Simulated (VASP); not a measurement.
Here is a VASP 6.6.1 calculation.

INCAR

```
SYSTEM = ZrO2
PREC = Accurate ; ENCUT = 660
EDIFF = 1E-8 ; ISMEAR = 0
SIGMA = 0.01 ; LREAL = .False.
LASPH = .True. ; NELM = 120
ALGO = Normal ; ISIF = 3
LWAVE = .False. ; LCHARG = .False.
METAGGA = R2SCAN ; LMIXTAU = .True.
NBANDS = 19 ; IBRION = 6
NFREE = 2 ; POTIM = 0.015
NSW = 1 ; GGA_COMPAT = .False.
KPAR = 4
```

File KPOINTS:

```
regular mesh
0
Gamma
  8 8 8
  0 0 0
```

Contents of POSCAR:

```
ZrO2
1.0
    0.0000000000      2.5319521417      2.5319521417
    2.5319521417      0.0000000000      2.5319521417
    2.5319521417      2.5319521417      0.0000000000
Zr O
1 2
Direct
    0.0000000000      0.0000000000      0.0000000000
    0.2500000000      0.2500000000      0.2500000000
    0.7500000000      0.7500000000      0.7500000000
```

Potentials or basis: VASP PAW PBE potentials, release 64 (Zr_sv, O).

Command:

```sh
$ cat potpaw_PBE.64/Zr_sv/POTCAR potpaw_PBE.64/O/POTCAR > POTCAR
$ mpirun -np 4 vasp_std > vasp.out
```

Problem. Estimate the elastic constants C11, C12, C44.

Solution. 589, 118, 76 GPa.

Problem. Predict the Voigt bulk modulus.

Solution. 275 GPa.

Problem. What does it give for the highest phonon frequency at Γ, LO-TO splitting left out?

Solution. 588 cm⁻¹.

Elastic tensor in Voigt notation (GPa, in the Cartesian axes of the cell as first typed):
```
589 118 118   0   0   0
118 589 118   0   0   0
118 118 589   0   0   0
  0   0   0  76   0   0
  0   0   0   0  76   0
  0   0   0   0   0  76
```

Note on the elastic constants: the cell is under a pressure of 4.1 GPa, the mean of the first three numbers on the first "in kB" line of OUTCAR. By the convention of its IBRION = 6 tables, VASP leaves the pressure out of the nine constants of the upper-left block (C11, C12, …, C33). The slopes of stress against strain, which give the moduli and decide stability, include it. So 4.1 GPa was added to those nine, and the others, such as C44, are unchanged. That makes C11 589 GPa in place of 585, and the Voigt bulk modulus 275 GPa in place of 271.

Caveat: the cell is under stress, which shifts elastic constants; the PAW data sets were made with another functional, which shifts forces and pressure a little.

The r2SCAN elastic-constant run behind this (3 atoms in its input) took 43 min (wall time) on 4 MPI ranks of virtual AMD Turin. The host was shared, so the time is rough.
